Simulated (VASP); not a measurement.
Here is a VASP 6.6.1 calculation.

Contents of POSCAR:

```
Li2Se
1.0
    0.0000000000      2.9935209417      2.9935209417
    2.9935209417      0.0000000000      2.9935209417
    2.9935209417      2.9935209417      0.0000000000
Se Li
1 2
Direct
    0.0000000000      0.0000000000      0.0000000000
    0.2500000000      0.2500000000      0.2500000000
    0.7500000000      0.7500000000      0.7500000000
```

INCAR.step1

```
PREC = Accurate
ENCUT = 650
EDIFF = 1E-5
ISMEAR = 0
SIGMA = 0.01
LREAL = F
LASPH = T
NELM = 120
ALGO = Normal
ISIF = 2
LWAVE = T
LCHARG = F
NBANDS = 13
GGA = PE
GGA_COMPAT = F
```

INCAR.step2

```
PREC = Accurate
ENCUT = 650
EDIFF = 1E-6
ISMEAR = 0
SIGMA = 0.01
LREAL = F
LASPH = T
NELM = 120
ALGO = Normal
ISIF = 2
LWAVE = F
LCHARG = F
GGA = PE
LHFCALC = T
HFSCREEN = 0.2079
PRECFOCK = Normal
NBANDS = 13
ISTART = 1
GGA_COMPAT = F
```

File KPOINTS:

```
Automatic mesh
0
Gamma
  6 6 6
```

Potentials or basis: VASP PAW PBE potentials, release 64 (Se, Li_sv).

Launch:

```bash
$ cat potpaw_PBE.64/Se/POTCAR potpaw_PBE.64/Li_sv/POTCAR > POTCAR
$ cp INCAR.step1 INCAR
$ mpirun -np 1 vasp_std > vasp.out
$ cp INCAR.step2 INCAR
$ mpirun -np 1 vasp_std > vasp.out
```

**Question.** What does it give for the band gap on the k mesh?

**Answer.** 3.83 eV (least direct gap 4.39 eV).

**Question.** Estimate the pressure.

**Answer.** -0.5 GPa.

Caveat: the structure was generated, so it needn't be the stable form of Li2Se; the PAW data sets were made with another functional, which shifts forces and pressure a little. A k mesh can miss the band edges.

Time and hardware: a run of the HSE06 single point behind this (3 atoms in its input) needed 63 min on one MPI rank of Intel Xeon Platinum 8375C (Ice Lake). The host was shared with other jobs, which can slow a run.
